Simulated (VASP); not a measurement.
# BAsH2 in VASP: further runs

The runs below take BAsH2 through single point, with PBE+D3(BJ).

All numbers are computed with VASP 6.6.1; they aren't measurements. Logs are shortened: lines on timing, memory, paths and dates and some standing lists are left out, and cuts for length are marked.

## 1. The cell of the first run

The cell holds a slab with vacuum, 4 atoms: a = 3.315 Å, b = 3.315 Å, c = 32.000 Å, α = 90.00°, β = 90.00°, γ = 120.00°.

## 2. Single point, PBE+D3(BJ)

Input file INCAR:

```
  PREC = Accurate
  ENCUT = 420
  EDIFF = 1E-6
  ISMEAR = 0
  SIGMA = 0.1
  LREAL = False
  LASPH = True
  NELM = 120
  ALGO = Normal
  ISIF = 2
  LWAVE = False
  LCHARG = False
  LDIPOL = True
  IDIPOL = 3
  DIPOL = 0.5 0.5 0.497
  GGA = PE
  IVDW = 12
  NBANDS = 13
  GGA_COMPAT = False
  NELMDL = -8
```

Input file KPOINTS:

```
Automatic mesh
0
Gamma
  6 6 1
```

Input file POSCAR:

```
BAsH2
1.0
    3.3149900000      0.0000000000      0.0000000000
   -1.6574950000      2.8708655533      0.0000000000
    0.0000000000      0.0000000000     32.0000000000
B As H
1 1 2
Direct
    0.3333333333      0.6666666667      0.5105729167
    0.6666666667      0.3333333333      0.4894270833
    0.3333333333      0.6666666667      0.5465104167
    0.6666666667      0.3333333333      0.4425520833
```

Potentials or basis: VASP PAW PBE potentials, release 64 (B, As, H).

Started as:

```
$ cat potpaw_PBE.64/B/POTCAR potpaw_PBE.64/As/POTCAR potpaw_PBE.64/H/POTCAR > POTCAR
$ mpirun -np 1 vasp_std > vasp.out
```

OUTCAR:

```text
PREC = Accurate
   ENCUT = 420
   EDIFF = 1E-6
   ISMEAR = 0
   LREAL = False
   LASPH = True
   NELM = 120
   ISIF = 2
   GGA = PE
   IVDW = 12
   NELMDL = -8
 IVDW          = 12

 ion  position               nearest neighbor table
   1  0.333  0.667  0.511-   3 1.15   2 2.03   2 2.03   2 2.03
   2  0.667  0.333  0.489-   4 1.50   1 2.03   1 2.03   1 2.03
   3  0.333  0.667  0.547-   1 1.15
   4  0.667  0.333  0.443-   2 1.50

  LATTYP: Found a hexagonal cell.
 ALAT       =     3.3149900000
 C/A-ratio  =     9.6531211256

  Lattice vectors:

 A1 = (   3.3149900000,   0.0000000000,   0.0000000000)
 A2 = (  -1.6574950000,   2.8708655533,   0.0000000000)
 A3 = (   0.0000000000,   0.0000000000,  32.0000000000)

Analysis of symmetry for initial positions (statically):
=====================================================================
 Subroutine PRICEL returns:
 Original cell was already a primitive cell.

 Routine SETGRP: Setting up the symmetry group for a
 hexagonal supercell.

 Subroutine GETGRP returns: Found  6 space group operations
 (whereof  6 operations were pure point group operations)
 out of a pool of 24 trial point group operations.

The static configuration has the point symmetry C_3v.

Analysis of symmetry for dynamics (positions and initial velocities):
=====================================================================
 Subroutine PRICEL returns:
 Original cell was already a primitive cell.

 Routine SETGRP: Setting up the symmetry group for a
 hexagonal supercell.

 Subroutine GETGRP returns: Found  6 space group operations
 (whereof  6 operations were pure point group operations)
 out of a pool of 24 trial point group operations.

The dynamic configuration has the point symmetry C_3v.

 Subroutine INISYM returns: Found  6 space group operations
 (whereof  6 operations are pure point group operations),
 and found     1 'primitive' translations

----------------------------------------------------------------------------------------

                                     Primitive cell

  volume of cell :     304.5405

  direct lattice vectors                    reciprocal lattice vectors
     3.314990000  0.000000000  0.000000000     0.301660035  0.174163503  0.000000000
    -1.657495000  2.870865553  0.000000000     0.000000000  0.348327005  0.000000000
     0.000000000  0.000000000 32.000000000     0.000000000  0.000000000  0.031250000

  length of vectors
     3.314990000  3.314990000 32.000000000     0.348327005  0.348327005  0.031250000

  position of ions in fractional coordinates (direct lattice)
     0.333333333  0.666666667  0.510572917
     0.666666667  0.333333333  0.489427083
     0.333333333  0.666666667  0.546510417
     0.666666667  0.333333333  0.442552083

[... 84 lines left out ...]
   LORBIT       =      0    0 simple, 1 ext, 2 COOP (PROOUT), +10 PAW based schemes
   GGA     = PE    functional components
   LHFCALC =     F    Hartree Fock is set to
   AEXX    =    0.0000 exact exchange contribution
   IVDW    =    12    specifies the selected vdW correction
   LEPSILON=     F    determine dielectric tensor
   LRPA    =     F    only Hartree local field effects (RPA)
 non-spin polarized calculation
 Gauss-broadening in eV      SIGMA  =   0.10
  energy-cutoff  :      420.00
  volume of cell :      304.54
 maximum number of plane-waves:      6035
 NGX is ok and might be reduce to    24
   NGX = 11   NGY = 11   NGZ =107

 dipolmoment           0.000000      0.000000     -0.000002 electrons x Angstroem

 number of electron      10.0000000 magnetization

 dipolmoment           0.000000      0.000000      0.061193 electrons x Angstroem

 Free energy of the ion-electron system (eV)
  ---------------------------------------------------
  ext. energy  EPLUGINS =         0.00000000
  ---------------------------------------------------
  free energy    TOTEN  =       -18.11323541 eV

  energy without entropy =      -18.11323541  energy(sigma->0) =      -18.11323541

 E-fermi :  -3.0070     XC(G=0):  -1.6341

 val. band max:       -3.4472061409   @ k =   0.0000   0.0000   0.0000
 cond. band min:      -0.4296088816   @ k =   0.0000   0.0000   0.0000
 fundamental gap:      3.0175972593
 Fermi energy:        -3.0069629732

 k-point     1 :       0.0000    0.0000    0.0000
  band No.  band energies     occupation
      1     -17.3776      2.00000
      2     -11.0687      2.00000
      3      -6.7864      2.00000
      4      -3.4472      2.00000
      5      -3.4472      2.00000
      6      -0.4296      0.00000
      7       0.5006      0.00000
      8       0.7065      0.00000
      9       1.0713      0.00000
     10       1.1952      0.00000
     11       1.7369      0.00000
     12       1.8283      0.00000
     13       1.8973      0.00000
[... 82 lines left out ...]
  band No.  band energies     occupation
      1     -14.4723      2.00000
      2     -11.2701      2.00000
      3      -8.5353      2.00000
      4      -8.0073      2.00000
      5      -7.0594      2.00000
      6       0.8445      0.00000
      7       1.3346      0.00000
      8       2.7655      0.00000
      9       5.0277      0.00000
     10       5.6233      0.00000
     11       5.8807      0.00000
     12       5.9304      0.00000
     13       6.3188      0.00000

------------------------ aborting loop because EDIFF is reached ----------------------------------------

 vacuum level on the upper side and lower side of the slab       (xc-potential included)         0.564        -0.578

 Edisp (eV)   -0.39305

 E8    (eV) :    -0.1500

  FORCE on cell =-STRESS in cart. coord.  units (eV):
  Direction    XX          YY          ZZ          XY          YZ          ZX
  --------------------------------------------------------------------------------------
  -------------------------------------------------------------------------------------
  Total       1.52789     1.52789     1.75449     0.00000     0.00000     0.00000
  in kB       8.03816     8.03816     9.23031     0.00000     0.00000     0.00000
  external pressure =        8.44 kB  Pullay stress =        0.00 kB

 VOLUME and BASIS-vectors are now :
 -----------------------------------------------------------------------------
  energy-cutoff  :      420.00
  volume of cell :      304.54
      direct lattice vectors                 reciprocal lattice vectors
     3.314990000  0.000000000  0.000000000     0.301660035  0.174163503  0.000000000
    -1.657495000  2.870865553  0.000000000     0.000000000  0.348327005  0.000000000
     0.000000000  0.000000000 32.000000000     0.000000000  0.000000000  0.031250000

 POSITION                                       TOTAL-FORCE (eV/Angst)
 -----------------------------------------------------------------------------------
     -0.00000      1.91391     16.33833         0.000000      0.000000     -1.912205
      1.65750      0.95696     15.66167         0.000000      0.000000      1.082165
     -0.00000      1.91391     17.48833        -0.000000     -0.000000      1.318299
      1.65750      0.95696     14.16167         0.000000      0.000000     -0.488260
 -----------------------------------------------------------------------------------
    total drift:                               -0.000000     -0.000000     -0.000081

  FREE ENERGIE OF THE ION-ELECTRON SYSTEM (eV)
  ---------------------------------------------------
  free  energy   TOTEN  =       -18.5062897082 eV

  energy  without entropy=      -18.5062897082  energy(sigma->0) =      -18.50628971

 vacuum level on the upper side and lower side of the slab         1.561         0.398
```

It took 93 s on 1 thread of Intel Xeon 8259CL, shared host; peak memory 0.35 GiB.

Results:

| Quantity | Value |
| --- | --- |
| Free energy | -18.5063 eV |
| Largest force | 1.912 eV/Å |
| Band gap on the k mesh | 3.02 eV |
| Dispersion energy per atom | -0.098 eV |

Forces in eV/Å, atoms in the order of the input:
```
B    0.000  0.000 -1.912
As   0.000  0.000  1.082
H    0.000  0.000  1.318
H    0.000  0.000 -0.488
```

Levels at points of the mesh, in eV from the valence-band top:
```
           k point  band 1  band 2  band 3  band 4  band 5  band 6  band 7  band 8  band 9  band 10
(0.00, 0.00, 0.00)  -13.93   -7.62   -3.34    0.00    0.00    3.02    3.95    4.15    4.52     4.64
(0.50, 0.00, 0.00)  -11.50   -8.05   -5.19   -3.56   -2.24    3.40    3.84    5.28    7.62     7.99
```

## 3. Single point, PBE+D3(BJ)

This run uses another cell than the first one.

Input file INCAR:

```
  ALGO = Normal
  DIPOL = 0.5 0.5 0.497
  EDIFF = 1E-6
  ENCUT = 420
  GGA = PE
  GGA_COMPAT = F
  IDIPOL = 3
  ISIF = 2
  ISMEAR = 0
  IVDW = 12
  LASPH = T
  LCHARG = F
  LDIPOL = T
  LREAL = F
  LWAVE = F
  NBANDS = 13
  NELM = 120
  NELMDL = -8
  PREC = Accurate
  SIGMA = 0.1
```

Input file KPOINTS:

```
k-points
0
Gamma
  9 9 1
```

Input file POSCAR:

```
BAsH2
1.0
    3.3990356224      0.0000000000      0.0000000000
   -1.6995178112      2.9436511974      0.0000000000
    0.0000000000      0.0000000000     32.0000000000
B As H
1 1 2
Direct
    0.3333333333      0.6666666667      0.5090815288
    0.6666666667      0.3333333333      0.4904370330
    0.3333333333      0.6666666667      0.5467709120
    0.6666666667      0.3333333333      0.4427730262
```

Potentials or basis: VASP PAW PBE potentials, release 64 (B, As, H).

Started as:

```
$ cat potpaw_PBE.64/B/POTCAR potpaw_PBE.64/As/POTCAR potpaw_PBE.64/H/POTCAR > POTCAR
$ mpirun -np 1 vasp_std > vasp.out
```

Wall time 2.4 min (1 thread of Intel Xeon 8259CL, shared host); peak memory 0.36 GiB.

The run converged. Its results:

| Item | Value |
| --- | --- |
| Free energy | -18.6259 eV |
| Largest force | 0.087 eV/Å |
| Band gap on the k mesh | 3.40 eV (least direct gap 3.63 eV) |
| Dispersion energy per atom | -0.093 eV |

Forces in eV/Å, atoms in the order of the input:
```
B    0.000  0.000  0.012
As   0.000  0.000  0.058
H    0.000  0.000  0.017
H    0.000  0.000 -0.087
```

Levels at points of the mesh, in eV from the valence-band top:
| k point | band 1 | band 2 | band 3 | band 4 | band 5 | band 6 | band 7 | band 8 | band 9 | band 10 |
| --- | --- | --- | --- | --- | --- | --- | --- | --- | --- | --- |
| (0.00, 0.00, 0.00) | -13.26 | -6.83 | -2.51 | 0.00 | 0.00 | 3.63 | 3.87 | 4.63 | 4.92 | 5.22 |
